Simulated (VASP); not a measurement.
# BaTlN (Amm2) in VASP: single point with PBE

Aim: the single point of BaTlN with PBE.

All numbers are computed with VASP 6.6.1; they aren't measurements. Logs are shortened: lines on timing, memory, paths and dates and some standing lists are left out, and cuts for length are marked.

**1. The cell of the first run**

The structure is orthorhombic, space group Amm2 (No. 38). The conventional cell has a = 3.629 Å, b = 7.444 Å, c = 7.090 Å, α = 90.00°, β = 90.00°, γ = 90.00°. Ba (site symmetry mm2) has 2 N at 2.51 Å and 1 Tl at 3.33 Å within 3.4 Å. Tl (site symmetry mm2) has 2 N at 2.42 Å and 1 Ba at 3.33 Å within 3.4 Å. Within 3.2 Å of N (site symmetry mm2) lie 2 Tl at 2.42 Å and 2 Ba at 2.51 Å.

The cell was generated, and may not be a known phase.

**2. Single point, PBE**

INCAR reads:

```
ALGO     = Normal         # electronic algorithm
EDIFF    = 1E-6           # SCF threshold, eV
ENCUT    = 600            # plane-wave cutoff, eV
GGA      = PE             # functional
GGA_COMPAT= False        
ISIF     = 2              # what is computed and relaxed
ISMEAR   = 0              # smearing method
LASPH    = True           # aspherical terms in the spheres
LCHARG   = False          # write CHGCAR
LREAL    = False          # projectors in reciprocal space
LWAVE    = False          # write WAVECAR
NBANDS   = 21             # bands
NELM     = 120            # most SCF steps
PREC     = Accurate       # precision mode
SIGMA    = 0.15           # smearing width, eV
```

KPOINTS reads:

```
k-points
0
Gamma
  4 3 3
```

POSCAR reads:

```
BaTlN
1.0
    3.6293304656      0.0000000000      0.0000000000
    0.0000000000      3.7219339236      3.5450525210
    0.0000000000     -3.7219339236      3.5450525210
Ba Tl N
1 1 1
Direct
    0.5000000000      0.7072891825      0.7072891825
    0.5000000000      0.2380880373      0.2380880373
    0.0000000000      0.4628823402      0.4628823402
```

Potentials or basis: VASP PAW PBE potentials, release 64 (Ba_sv, Tl_d, N).

Command:

```bash
$ cat potpaw_PBE.64/Ba_sv/POTCAR potpaw_PBE.64/Tl_d/POTCAR potpaw_PBE.64/N/POTCAR > POTCAR
$ mpirun -np 1 vasp_std > vasp.out
```

OUTCAR:

```text
EDIFF = 1E-6
   ENCUT = 600
   GGA = PE
   ISIF = 2
   ISMEAR = 0
   LASPH = True
   LREAL = False
   NELM = 120
   PREC = Accurate

 ion  position               nearest neighbor table
   1  0.500  0.707  0.707-   3 2.51   3 2.51   2 3.33   2 3.73   2 3.73   2 3.76
   2  0.500  0.238  0.238-   3 2.42   3 2.42   1 3.33   1 3.73   1 3.73   1 3.76
   3  0.000  0.463  0.463-   2 2.42   2 2.42   1 2.51   1 2.51

  LATTYP: Found a base centered orthorhombic cell.
 ALAT       =     7.0901050420
 B/A-ratio  =     1.0498952841
 C/A-ratio  =     0.5118866990

  Lattice vectors:

 A1 = (   0.0000000000,   3.7219339236,   3.5450525210)
 A2 = (   0.0000000000,  -3.7219339236,   3.5450525210)
 A3 = (   3.6293304656,   0.0000000000,   0.0000000000)

Analysis of symmetry for initial positions (statically):
=====================================================================
 Subroutine PRICEL returns:
 Original cell was already a primitive cell.

 Routine SETGRP: Setting up the symmetry group for a
 base centered orthorhombic supercell.

 Subroutine GETGRP returns: Found  4 space group operations
 (whereof  4 operations were pure point group operations)
 out of a pool of  8 trial point group operations.

The static configuration has the point symmetry C_2v.

Analysis of symmetry for dynamics (positions and initial velocities):
=====================================================================
 Subroutine PRICEL returns:
 Original cell was already a primitive cell.

 Routine SETGRP: Setting up the symmetry group for a
 base centered orthorhombic supercell.

 Subroutine GETGRP returns: Found  4 space group operations
 (whereof  4 operations were pure point group operations)
 out of a pool of  8 trial point group operations.

The dynamic configuration has the point symmetry C_2v.

 Subroutine INISYM returns: Found  4 space group operations
 (whereof  4 operations are pure point group operations),
 and found     1 'primitive' translations

----------------------------------------------------------------------------------------

                                     Primitive cell

  volume of cell :      95.7740

  direct lattice vectors                    reciprocal lattice vectors
     3.629330466  0.000000000  0.000000000     0.275532914  0.000000000  0.000000000
     0.000000000  3.721933924  3.545052521     0.000000000  0.134338763  0.141041634
     0.000000000 -3.721933924  3.545052521     0.000000000 -0.134338763  0.141041634

  length of vectors
     3.629330466  5.140057345  5.140057345     0.275532914  0.194781020  0.194781020

  position of ions in fractional coordinates (direct lattice)
     0.500000000  0.707289182  0.707289182
     0.500000000  0.238088037  0.238088037
     0.000000000  0.462882340  0.462882340

  ion indices of the primitive-cell ions
   primitive index   ion index
                 1           1
                 2           2
                 3           3

----------------------------------------------------------------------------------------

 KPOINTS: k-points

Automatic generation of k-mesh.
 Grid dimensions read from file:
 generate k-points for:    4    3    3

 Generating k-lattice:

  Cartesian coordinates                     Fractional coordinates (reciprocal lattice)
     0.068883229  0.000000000  0.000000000     0.250000000  0.000000000  0.000000000
     0.000000000  0.044779588  0.047013878     0.000000000  0.333333333  0.000000000
     0.000000000 -0.044779588  0.047013878     0.000000000  0.000000000  0.333333333

  Length of vectors
     0.068883229  0.064927007  0.064927007

  Shift w.r.t. Gamma in fractional coordinates (k-lattice)
     0.000000000  0.000000000  0.000000000

 Subroutine IBZKPT returns following result:
 ===========================================

 Found     12 irreducible k-points:

 Following reciprocal coordinates:
            Coordinates               Weight
  0.000000  0.000000  0.000000      1.000000
  0.250000  0.000000  0.000000      2.000000
  0.500000  0.000000  0.000000      1.000000
  0.000000  0.333333 -0.000000      4.000000
  0.250000  0.333333 -0.000000      8.000000
  0.500000  0.333333 -0.000000      4.000000
  0.000000  0.333333  0.333333      2.000000
  0.250000  0.333333  0.333333      4.000000
  0.500000  0.333333  0.333333      2.000000
  0.000000 -0.333333  0.333333      2.000000
  0.250000 -0.333333  0.333333      4.000000
  0.500000 -0.333333  0.333333      2.000000
   k-points           NKPTS =     12   k-points in BZ     NKDIM =     12   number of bands    NBANDS=     21
   number of dos      NEDOS =    301   number of ions     NIONS =      3
   total plane-waves  NPLWV =  52920
   dimension x,y,z NGX =    30 NGY =   42 NGZ =   42
   dimension x,y,z NGXF=    60 NGYF=   84 NGZF=   84
   ions per type =               1   1   1
   NGX,Y,Z   is equivalent  to a cutoff of  13.74, 13.58, 13.58 a.u.
   NGXF,Y,Z  is equivalent  to a cutoff of  27.48, 27.17, 27.17 a.u.
 SYSTEM =  unknown system
   PREC   = accura    normal or accurate (medium, high low for compatibility)
   ISTART =      0    job   : 0-new  1-cont  2-samecut
   ICHARG =      2    charge: 1-file 2-atom 10-const
   ISPIN  =      1    spin polarized calculation?
   LNONCOLLINEAR =      F non collinear calculations
   LSORBIT =      F    spin-orbit coupling
   LASPH  =      T    aspherical Exc in radial PAW
   ENCUT  =  600.0 eV  44.10 Ry    6.64 a.u.   7.25 10.27 10.27*2*pi/ulx,y,z
   NELM   =    120;   NELMIN=  2; NELMDL= -5     # of ELM steps
   EDIFF  = 0.1E-05   stopping-criterion for ELM
   LREAL  =      F    real-space projection
   EDIFFG = 0.1E-04   stopping-criterion for IOM
   NSW    =      0    number of steps for IOM
   IBRION =     -1    ionic relax: 0-MD 1-quasi-New 2-CG
   NFREE  =      0    steps in history (QN), initial steepest desc. (CG)
   ISIF   =      2    stress and relaxation
   ISYM   =      2    0-nonsym 1-usesym 2-fastsym
   POTIM  = 0.5000    time-step for ionic-motion
   TEBEG  =    0.0;   TEEND  =   0.0 temperature during run
   PSTRESS=    0.0 pullay stress
   NELECT =      28.0000    total number of electrons
   NUPDOWN=      -1.0000    fix difference up-down
   EMIN   =  10.00;   EMAX   =-10.00  energy-range for DOS
   EFERMI =   0.00;   METHOD = LEGACY
   ISMEAR =     0;   SIGMA  =   0.15  broadening in eV -4-tet -1-fermi 0-gaus
   EFERMI_NEDOS =   21; number of points for ismear=-14 and -15
   IALGO  =     38    algorithm
   IMIX   =      4    mixing-type and parameters
     AMIX     =   0.40;   BMIX     =  1.00
     AMIX_MAG =   1.60;   BMIX_MAG =  1.00
  volume/ion in A,a.u.               =      31.92       215.44
  Fermi-wavevector in a.u.,A,eV,Ry     =   1.086538  2.053259 16.062558  1.180565
  Thomas-Fermi vector in A             =   2.222677
   LORBIT       =      0    0 simple, 1 ext, 2 COOP (PROOUT), +10 PAW based schemes
   GGA     = PE    functional components
   LHFCALC =     F    Hartree Fock is set to
   AEXX    =    0.0000 exact exchange contribution
   IVDW    =     0    specifies the selected vdW correction
   LEPSILON=     F    determine dielectric tensor
   LRPA    =     F    only Hartree local field effects (RPA)
 non-spin polarized calculation
 Gauss-broadening in eV      SIGMA  =   0.15
  energy-cutoff  :      600.00
  volume of cell :       95.77
 maximum number of plane-waves:      3215
 NGX is ok and might be reduce to    30
   NGX = 15   NGY = 21   NGZ = 21

 number of electron      27.9999995 magnetization

 Free energy of the ion-electron system (eV)
  ---------------------------------------------------
  ext. energy  EPLUGINS =         0.00000000
  ---------------------------------------------------
  free energy    TOTEN  =       -12.09292934 eV

  energy without entropy =      -12.09292902  energy(sigma->0) =      -12.09292918

 E-fermi :   2.9740     XC(G=0):  -8.3624

 val. band max:        2.4906102245   @ k =   0.5000  -0.3333   0.3333
 cond. band min:       3.4711206187   @ k =   0.0000  -0.3333   0.3333
 fundamental gap:      0.9805103942
 Fermi energy:         2.9740235287

 k-point     1 :       0.0000    0.0000    0.0000
  band No.  band energies     occupation
      1     -24.9862      2.00000
      2     -11.3936      2.00000
      3     -10.3671      2.00000
      4      -9.5788      2.00000
      5      -8.8784      2.00000
      6      -8.2530      2.00000
[... 13 lines left out ...]
     20       7.5276      0.00000
     21       8.5519      0.00000

 k-point     2 :       0.2500    0.0000    0.0000
  band No.  band energies     occupation
      1     -24.9028      2.00000
      2     -11.4282      2.00000
      3     -10.2773      2.00000
      4     -10.2637      2.00000
      5      -8.8783      2.00000
      6      -8.2945      2.00000
[... 13 lines left out ...]
     20       7.0053      0.00000
     21       8.3515      0.00000

 k-point     3 :       0.5000    0.0000    0.0000
  band No.  band energies     occupation
      1     -24.8165      2.00000
      2     -11.8244      2.00000
      3     -10.1840      2.00000
      4     -10.1577      2.00000
      5      -9.2233      2.00000
      6      -8.3142      2.00000
[... 13 lines left out ...]
     20       7.3757      0.00000
     21       7.5934      0.00000

 k-point     4 :       0.0000    0.3333   -0.0000
  band No.  band energies     occupation
      1     -24.9838      2.00000
      2     -11.4672      2.00000
      3     -10.4253      2.00000
      4      -9.5807      2.00000
      5      -8.8393      2.00000
      6      -8.2352      2.00000
[... 13 lines left out ...]
     20       8.1719      0.00000
     21       9.7217      0.00000

 k-point     5 :       0.2500    0.3333   -0.0000
  band No.  band energies     occupation
      1     -24.9006      2.00000
      2     -11.4519      2.00000
      3     -10.3454      2.00000
      4     -10.2961      2.00000
      5      -8.8671      2.00000
      6      -8.2482      2.00000
[... 13 lines left out ...]
     20       8.2086      0.00000
     21       9.0539      0.00000

 k-point     6 :       0.5000    0.3333   -0.0000
  band No.  band energies     occupation
      1     -24.8145      2.00000
      2     -11.8122      2.00000
      3     -10.2623      2.00000
      4     -10.2134      2.00000
      5      -9.2137      2.00000
      6      -8.2492      2.00000
[... 13 lines left out ...]
     20       8.0836      0.00000
     21       9.2281      0.00000

 k-point     7 :       0.0000    0.3333    0.3333
  band No.  band energies     occupation
      1     -24.9819      2.00000
      2     -11.4898      2.00000
      3     -10.4301      2.00000
      4      -9.5768      2.00000
      5      -8.8374      2.00000
      6      -8.2237      2.00000
[... 13 lines left out ...]
     20       8.2162      0.00000
     21       9.4422      0.00000

 k-point     8 :       0.2500    0.3333    0.3333
  band No.  band energies     occupation
      1     -24.8988      2.00000
      2     -11.4535      2.00000
      3     -10.3332      2.00000
      4     -10.3163      2.00000
      5      -8.8762      2.00000
      6      -8.2774      2.00000
[... 13 lines left out ...]
     20       7.5528      0.00000
     21       7.5825      0.00000

 k-point     9 :       0.5000    0.3333    0.3333
  band No.  band energies     occupation
      1     -24.8129      2.00000
      2     -11.7944      2.00000
      3     -10.2582      2.00000
      4     -10.2319      2.00000
      5      -9.2343      2.00000
      6      -8.2844      2.00000
[... 13 lines left out ...]
     20       7.8173      0.00000
     21       7.8294      0.00000

 k-point    10 :       0.0000   -0.3333    0.3333
  band No.  band energies     occupation
      1     -24.9820      2.00000
      2     -11.4465      2.00000
      3     -10.4548      2.00000
      4      -9.5733      2.00000
      5      -8.8667      2.00000
      6      -8.2277      2.00000
[... 13 lines left out ...]
     20       8.0034      0.00000
     21       8.9192      0.00000

 k-point    11 :       0.2500   -0.3333    0.3333
  band No.  band energies     occupation
      1     -24.8990      2.00000
      2     -11.4322      2.00000
      3     -10.3581      2.00000
      4     -10.2860      2.00000
      5      -8.8952      2.00000
      6      -8.2677      2.00000
[... 13 lines left out ...]
     20       8.6317      0.00000
     21       9.0767      0.00000

 k-point    12 :       0.5000   -0.3333    0.3333
  band No.  band energies     occupation
      1     -24.8131      2.00000
      2     -11.7894      2.00000
      3     -10.2573      2.00000
      4     -10.2008      2.00000
      5      -9.2669      2.00000
      6      -8.2831      2.00000
[... 13 lines left out ...]
     20       7.9125      0.00000
     21       9.1218      0.00000

------------------------ aborting loop because EDIFF is reached ----------------------------------------

  FORCE on cell =-STRESS in cart. coord.  units (eV):
  Direction    XX          YY          ZZ          XY          YZ          ZX
  --------------------------------------------------------------------------------------
  -------------------------------------------------------------------------------------
  Total        0.7210811     -0.0054525      0.5956978      0.0000000      0.0000000      0.0000000
  in kB       12.0627651     -0.0912141      9.9652625      0.0000000      0.0000000      0.0000000
  external PRESSURE =       7.3122712 kB  Pullay stress =       0.0000000 kB

 VOLUME and BASIS-vectors are now :
 -----------------------------------------------------------------------------
  energy-cutoff  :      600.00
  volume of cell :       95.77
      direct lattice vectors                 reciprocal lattice vectors
     3.629330466  0.000000000  0.000000000     0.275532914  0.000000000  0.000000000
     0.000000000  3.721933924  3.545052521     0.000000000  0.134338763  0.141041634
     0.000000000 -3.721933924  3.545052521     0.000000000 -0.134338763  0.141041634

 POSITION                                       TOTAL-FORCE (eV/Angst)
 -----------------------------------------------------------------------------------
      1.81467      0.00000      5.01475         0.000000      0.000000      0.330274
      1.81467      0.00000      1.68807         0.000000      0.000000     -0.046470
      0.00000      0.00000      3.28188         0.000000      0.000000     -0.283804
 -----------------------------------------------------------------------------------
    total drift:                                0.000000      0.000000      0.000103

  FREE ENERGIE OF THE ION-ELECTRON SYSTEM (eV)
  ---------------------------------------------------
  free  energy   TOTEN  =       -12.0929293361 eV

  energy  without entropy=      -12.0929290212  energy(sigma->0) =      -12.09292918
```

Run time: 23 s. Hardware: 1 thread of Intel Xeon Platinum 8375C at 2.90GHz (Ice Lake), shared host; peak memory 0.24 GiB.

What came out:

* Free energy: -12.0929 eV
* Pressure: 0.7 GPa
* Largest force: 0.330 eV/Å
* Band gap on the k mesh: 0.98 eV (least direct gap 1.27 eV)

Forces in eV/Å, atoms in the order of the input:
```
Ba   0.000  0.000  0.330
Tl   0.000  0.000 -0.046
N    0.000  0.000 -0.284
```

Stress tensor (GPa, compression positive):
```
 1.21  0.00  0.00
 0.00 -0.01  0.00
 0.00  0.00  1.00
```

Levels at points of the mesh, in eV from the valence-band top:
```csv
k point,band 11,band 12,band 13,band 14,band 15,band 16,band 17,band 18
"(0.00, 0.00, 0.00)",-5.36,-1.40,-1.12,-0.80,1.97,3.00,3.35,3.50
"(0.50, 0.00, 0.00)",-5.34,-1.82,-0.71,-0.05,2.54,2.54,2.66,3.60
```

Caveat: the k points lie up to 0.43 Å⁻¹ apart; spin-orbit coupling is left out, which moves the levels of the heavy elements.
